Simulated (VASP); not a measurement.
Runs of VASP 6.6.1 on CeAg. The structure is that of space group Pm-3m (No. 221), or close to it. The cells are those of the table. 

```tsv
task	level	cell	cutoff (eV)	smearing	gap on the mesh (eV)	pressure (GPa)	relaxed volume (Å³/atom)
relaxation of cell and atoms	r2SCAN	relaxed from a = 3.757 Å, 2 atoms	800	fermi-dirac 0.0241 eV	none	0.0	25.31
single point	r2SCAN	a = 3.707 Å, 2 atoms	800	tetrahedron	none	-0.1	-
single point	r2SCAN+D3(BJ)	a = 3.669 Å, 2 atoms	800	fermi-dirac 0.0241 eV	none	-0.1	-
single point	r2SCAN	a = 3.699 Å, 2 atoms	800	fermi-dirac 0.0241 eV	none	0.0	-
relaxation of cell and atoms	PBEsol	relaxed from a = 3.757 Å, 2 atoms	500	fermi-dirac 0.0241 eV	none	0.0	(a)
```

Alike in all rows: potentials or basis VASP PAW PBE potentials, release 64 (Ag, Ce); no spin polarisation; k mesh 5 × 5 × 5.

Question: Estimate the missing entries.

Answer: (a) 24.00.

Caveats: the PAW data sets were made with another functional, which shifts forces and pressure a little; spin-orbit coupling is left out, which moves the levels of the heavy elements; semilocal functionals describe open f shells poorly, which spoils levels, moments and volumes; tetrahedron occupations give inexact forces and stress in metals (at least some runs).

A k mesh can miss the band edges, and the runs leave out spin-orbit coupling on Ag, Ce.

A gap of «none» marks levels without a gap at the run's occupations.

Wall time of the runs with 2 atoms in the input: PBEsol cell relaxation, 74 s; r2SCAN+D3(BJ) single point, 77 s; r2SCAN single point (2 runs), 85 s to 1.9 min each; r2SCAN cell relaxation, 6.1 min. They ran on one MPI rank of Intel Xeon (Emerald Rapids) or Intel Xeon 8481C. Launch command: `mpirun -np 1 vasp_std > vasp.out`. Each time covers all that its run computed. The hosts were shared, so the times are rough.
